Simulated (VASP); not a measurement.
Wanted: the native input for a VASP 6.6.1 run.

| Quantity | Value |
| --- | --- |
| Task | single point |
| Functional | PBE |
| Potentials or basis | VASP PAW PBE potentials, release 64 (Si, O) |
| Cutoff | 600 eV |
| k mesh | 6 × 6 × 4 |
| Occupations | gaussian, width 0.02 eV |
| Spin | no spin polarisation |
| Dipole correction | no |
| Further INCAR settings | ALGO = Normal; EDIFF = 1e-06; NBANDS = 34 |

The structure of SiO2 lies in POSCAR:

```
SiO2
1.0
    5.1934158902      0.0000000000      0.0000000000
   -2.5967079451      4.4976300934      0.0000000000
    0.0000000000      0.0000000000      5.6589361063
Si O
3 6
Direct
    0.0000000000      0.4996028280      0.3333333333
    0.5003971720      0.5003971720      0.0000000000
    0.4996028280      0.0000000000      0.6666666667
    0.2109616639      0.7874915057      0.5006314417
    0.5765298418      0.7890383361      0.8339647751
    0.2125084943      0.4234701582      0.1672981084
    0.4234701582      0.2125084943      0.8327018916
    0.7890383361      0.5765298418      0.1660352249
    0.7874915057      0.2109616639      0.4993685583
```

The input as run:

INCAR

```
ALGO     = Normal         # electronic algorithm
EDIFF    = 1E-6           # SCF threshold, eV
ENCUT    = 600            # plane-wave cutoff, eV
GGA      = PE             # functional
GGA_COMPAT= F            
ISIF     = 2              # what is computed and relaxed
ISMEAR   = 0              # smearing method
LASPH    = T              # aspherical terms in the spheres
LCHARG   = T              # write CHGCAR
LELF     = T              # ELF
LREAL    = F              # projectors in reciprocal space
LVHAR    = T            
LWAVE    = F              # write WAVECAR
NBANDS   = 34             # bands
NELM     = 120            # most SCF steps
PREC     = Accurate       # precision mode
SIGMA    = 0.02           # smearing width, eV
```

KPOINTS

```
k-points
0
Gamma
  6 6 4
```

Potentials or basis: VASP PAW PBE potentials, release 64 (Si, O).

Run with:

```bash
$ cat potpaw_PBE.64/Si/POTCAR potpaw_PBE.64/O/POTCAR > POTCAR
$ mpirun -np 1 vasp_std > vasp.out
```

Results of the run:

```yaml
Pressure: -6.1 GPa
Largest_force: 0.011 eV/Å
Band_gap_on_the_k_mesh: 5.26 eV (least direct gap 5.47 eV)
```

Caveat: the cell stands under tension.

Wall time 3.6 min on 1 thread of Intel Xeon 8259CL, with other jobs on the host, peak memory 0.32 GiB.
